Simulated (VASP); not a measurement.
GaN: single point with PBE

GaN:

```
Ga N
1.0
     0.00000    2.24895    2.33891
     2.24895    0.00000    2.33891
     2.24895    2.24895    0.00000
Ga N
1 1
Direct
  0.00000 0.00000 0.00000
  0.25000 0.25000 0.25000
```

This cell differs from its parent crystal: uniaxial z strain +4.0%.

```json
{
 "Program": "VASP 6.6.1",
 "Task": "single point",
 "Functional": "PBE",
 "Potentials or basis": "VASP PAW PBE potentials, release 64 (Ga_d, N)",
 "Cutoff": "520 eV",
 "k mesh": "6 × 6 × 6",
 "Occupations": "gaussian, width 0.01 eV",
 "Spin": "no spin polarisation",
 "Dipole correction": "no",
 "Further INCAR settings": "ALGO = Normal; EDIFF = 1e-07; NBANDS = 16"
}
```

| Item | Value |
| --- | --- |
| Pressure | -1.0 GPa |
| Band gap on the k mesh | 1.44 eV |

Stress tensor (GPa, compression positive):
```
 0.74  0.00  0.00
 0.00  0.74  0.00
 0.00  0.00 -4.53
```

Levels at points of the mesh, in eV from the valence-band top:
| k point | band 6 | band 7 | band 8 | band 9 | band 10 | band 11 | band 12 | band 13 |
| --- | --- | --- | --- | --- | --- | --- | --- | --- |
| (0.00, 0.00, 0.00) | -13.20 | -0.19 | 0.00 | 0.00 | 1.44 | 10.00 | 10.00 | 10.11 |
| (0.50, 0.00, 0.00) | -11.95 | -6.89 | -1.14 | -0.84 | 4.31 | 8.50 | 9.90 | 10.41 |
| (0.50, 0.50, 0.00) | -11.65 | -6.33 | -2.45 | -2.45 | 3.45 | 6.78 | 11.08 | 13.67 |
| (0.50, 0.00, 0.50) | -11.46 | -5.91 | -2.74 | -2.74 | 3.20 | 6.20 | 11.57 | 13.04 |

It took 20 s on 1 thread of Intel Xeon 8259CL (shared host), peak memory 0.14 GiB.

Caveat: the cell differs from its parent crystal (uniaxial z strain +4.0%); the stress differs along the axes, from -5 to 1 GPa; the structure was generated, so it needn't be the stable form of GaN.
